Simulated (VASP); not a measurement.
Write the native input for VASP 6.6.1 that does the following.

| Quantity | Value |
| --- | --- |
| Task | relaxation of cell and atoms |
| Functional | LDA |
| Potentials or basis | VASP PAW LDA potentials, release 64 (Ti_sv, Ni) |
| Cutoff | 600 eV |
| k mesh | 14 × 10 × 8 |
| Occupations | methfessel-paxton, width 0.1 eV |
| Spin | no spin polarisation |
| Further INCAR settings | ALGO = Normal; EDIFF = 1e-06; IBRION = 2; EDIFFG = -0.01; NSW = 90; ISIF = 3 |

The structure of TiNi lies in POSCAR:

```
TiNi
1.0
    2.8837000000      0.0000000000      0.0000000000
    0.0000000000      4.1062000000      0.0000000000
   -0.6445746915      0.0000000000      4.6226773873
Ti Ni
2 2
Direct
    0.4113000000      0.7500000000      0.7184000000
    0.5887000000      0.2500000000      0.2816000000
    0.9613000000      0.2500000000      0.8252000000
    0.0387000000      0.7500000000      0.1748000000
```

The input as run:

INCAR

```
SYSTEM = TiNi
PREC     = Accurate       ! precision mode
ENCUT    = 600            ! plane-wave cutoff, eV
EDIFF    = 1E-6           ! SCF threshold, eV
ISMEAR   = 1              ! smearing method
SIGMA    = 0.1            ! smearing width, eV
LREAL    = .FALSE.        ! projectors in reciprocal space
LASPH    = .TRUE.         ! aspherical terms in the spheres
NELM     = 80             ! most SCF steps
ALGO     = Normal         ! electronic algorithm
ISIF     = 3              ! what is computed and relaxed
LWAVE    = .FALSE.        ! write WAVECAR
LCHARG   = .FALSE.        ! write CHGCAR
IBRION   = 2              ! ionic algorithm
NSW      = 90             ! ionic steps
EDIFFG   = -0.01          ! ionic threshold
KPAR     = 2
```

KPOINTS

```
regular mesh
0
G
  14 10 8
  0 0 0
```

Potentials or basis: VASP PAW LDA potentials, release 64 (Ti_sv, Ni).

Run with:

```bash
$ cat potpaw_LDA.64/Ti_sv/POTCAR potpaw_LDA.64/Ni/POTCAR > POTCAR
$ mpirun -np 2 vasp_std > vasp.out
```

Results of the run:

```yaml
Relaxed_volume: 12.86 Å³/atom
Relaxed_cell: a = 2.862 Å, b = 3.930 Å, c = 4.687 Å, α = 90.00°, β = 102.71°, γ = 90.00°
Space_group_after_relaxing_to_0.1_Å: P2_1/m (No. 11)
Energy_gained_by_relaxing: 39.0 meV/atom
Ionic_steps: 38
Pressure_after_relaxing: 0.0 GPa
Largest_force_after_relaxing: 0.007 eV/Å
Band_gap_on_the_k_mesh: zero (bands 22 and 23 overlap by 0.79 eV)
```

It took 47 min on 2 MPI ranks on AMD EPYC 9R45 96-Core Processor (Zen 5) (shared host), peak memory 0.62 GiB a rank.
